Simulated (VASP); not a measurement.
Runs of VASP 6.6.1 on Zn. The structure is that of space group P6_3/mmc (No. 194), or close to it. The cells are those of the table. 

```tsv
cell	k mesh	gap on the mesh (eV)	pressure (GPa)
a = 2.601, b = 2.601, c = 9.662 Å, angles 90.0, 90.0, 120.0°, 4 atoms	16 × 16 × 4	none	(a)
a = 2.567, b = 2.567, c = 9.537 Å, angles 90.0, 90.0, 120.0°, 4 atoms	13 × 13 × 4	none	0.7
a = 2.497, b = 2.497, c = 9.276 Å, angles 90.0, 90.0, 120.0°, 4 atoms	16 × 16 × 4	none	11.7
a = 2.532, b = 2.532, c = 9.408 Å, angles 90.0, 90.0, 120.0°, 4 atoms	16 × 16 × 4	none	5.5
a = 2.567, b = 2.567, c = 9.537 Å, angles 90.0, 90.0, 120.0°, 4 atoms	16 × 16 × 4	none	0.7
a = 2.567, b = 2.567, c = 9.537 Å, angles 90.0, 90.0, 120.0°, 4 atoms	18 × 18 × 5	none	0.7
a = 2.460, b = 2.460, c = 9.139 Å, angles 90.0, 90.0, 120.0°, 4 atoms	16 × 16 × 4	none	(b)
a = 2.666, b = 2.666, c = 9.904 Å, angles 90.0, 90.0, 120.0°, 4 atoms	16 × 16 × 4	none	-8.1
```

Alike in all rows: task single point; level LDA; potentials or basis VASP PAW LDA potentials, release 64 (Zn); no spin polarisation; cutoff (eV) 520; smearing fermi-dirac 0.1 eV.

Task: Fill in the values left out.

Result: (a) -3.1; (b) 19.5.

Caveats: the cell stands under tension (at least some runs); the stress differs along the axes, from 8 to 13 GPa (at least some runs); the cell stands under pressure (at least some runs); the stress differs along the axes, from 14 to 22 GPa (at least some runs).

A gap of «none» marks levels without a gap at the run's occupations.

Run times: 8 timed runs behind this (LDA single point; inputs of 4 atoms) needed 54 s to 2.1 min of wall time each (median 1.7 min), on one MPI rank of Intel Xeon 6975P-C (Granite Rapids) or Intel Xeon Platinum 8259CL (Skylake/Cascade Lake). Launch command: `mpirun -np 1 vasp_std > vasp.out`. The hosts were shared with other jobs, which can slow a run.
